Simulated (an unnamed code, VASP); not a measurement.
# One calculation of CsO, two programs

```
Cs O
1.0
    -2.21502    3.29537    3.57057
     2.21502   -3.29537    3.57057
     2.21502    3.29537   -3.57057
Cs O
2 2
Cartesian
  0.0000 0.0000 1.7853
  0.0000 0.0000 5.3559
  0.0000 4.0863 0.0000
  0.0000 2.5045 0.0000
```

Change from the starting cell: strain +0.025 along x and y, -0.050 along z, atoms carried along.

Alike in both runs: task single point; functional LDA; k mesh 8 × 8 × 8; occupations gaussian, width 0.05 eV; no spin polarisation.

```csv
,VASP,unnamed code
version,VASP 6.6.1,unnamed code
potentials or method,"VASP PAW LDA potentials, release 64 (Cs_sv, O)","scalar-relativistic, plane waves, PAW"
plane-wave cutoff (eV),520,420
valence electrons in the cell,30,30
```

VASP gave:

```
gap on the k mesh at the Fermi level (eV)                     : 1.59
least direct gap on the mesh (eV)                             : 1.74
pressure (GPa)                                                : -3.4
traceless stress, the component that is largest in VASP (GPa) : -3.37
rms of the force components (eV/Å)                            : 0.671
```

Which values does the unnamed code return?

gap on the k mesh at the Fermi level (eV): 1.60; least direct gap on the mesh (eV): 1.75; pressure (GPa): -3.7; traceless stress, the component that is largest in VASP (GPa): -3.51; rms of the force components (eV/Å): 0.735.

LDA's correlation is that of Perdew and Zunger in VASP and of Perdew and Wang (1992) in the unnamed code. Atom by atom the forces differ by 0.065 eV/Å (rms over components).

Spin-orbit coupling is off throughout.

How long it took:

|  | VASP | unnamed code |
| --- | --- | --- |
| wall time | not given | 11 s |
| run on | 1 core | 1 thread |
| processor | Intel Xeon Platinum 8488C (Sapphire Rapids) | Arm Neoverse V2 |
| launch command | `mpirun -np 1 vasp_std > vasp.out` | `dft run input.yaml --threads 1 --pin off --max-ram 2560MiB --backend cpu --events-out ev --progress --plain --runs-dir out` |

Each time is that of a single run on a shared host, so it is rough. A time includes anything else that the run computed. The unnamed code was a development build.
